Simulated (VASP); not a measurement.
Input of a VASP 6.6.1 run:

The input INCAR:

```
  PREC = Accurate
  ENCUT = 500
  EDIFF = 1E-6
  ISMEAR = 1
  SIGMA = 0.1
  LREAL = False
  LASPH = True
  NELM = 120
  ALGO = Normal
  ISIF = 2
  LWAVE = False
  LCHARG = True
  GGA = PE
  LELF = True
  LVHAR = True
  NBANDS = 16
  GGA_COMPAT = False
```

KPOINTS

```
regular mesh
0
Gamma
  13 13 10
```

File POSCAR:

```
ZrB2
1.0
    3.1700000000      0.0000000000      0.0000000000
   -1.5850000000      2.7453010000      0.0000000000
    0.0000000000      0.0000000000      3.4976700000
Zr B
1 2
Direct
    0.0000000000      0.0000000000      0.0000000000
    0.3333333333      0.6666666667      0.5000000000
    0.6666666667      0.3333333333      0.5000000000
```

Potentials or basis: VASP PAW PBE potentials, release 64 (Zr_sv, B).

Launch:

```console
$ cat potpaw_PBE.64/Zr_sv/POTCAR potpaw_PBE.64/B/POTCAR > POTCAR
$ mpirun -np 1 vasp_std > vasp.out
```

Q: Predict the band gap on the k mesh.

A: Zero (bands 9 and 10 overlap by 0.96 eV).

Q: Predict the pressure.

A: 3.3 GPa.

Stress tensor (GPa, compression positive):
```
1.88 0.00 0.00
0.00 1.88 0.00
0.00 0.00 6.14
```

Caveat: the cell stands under pressure.

Run time: the PBE single point behind this (3 atoms in its input) took 33 s (wall time) on one MPI rank of Intel Xeon 8481C. The host was shared, so the time is rough.
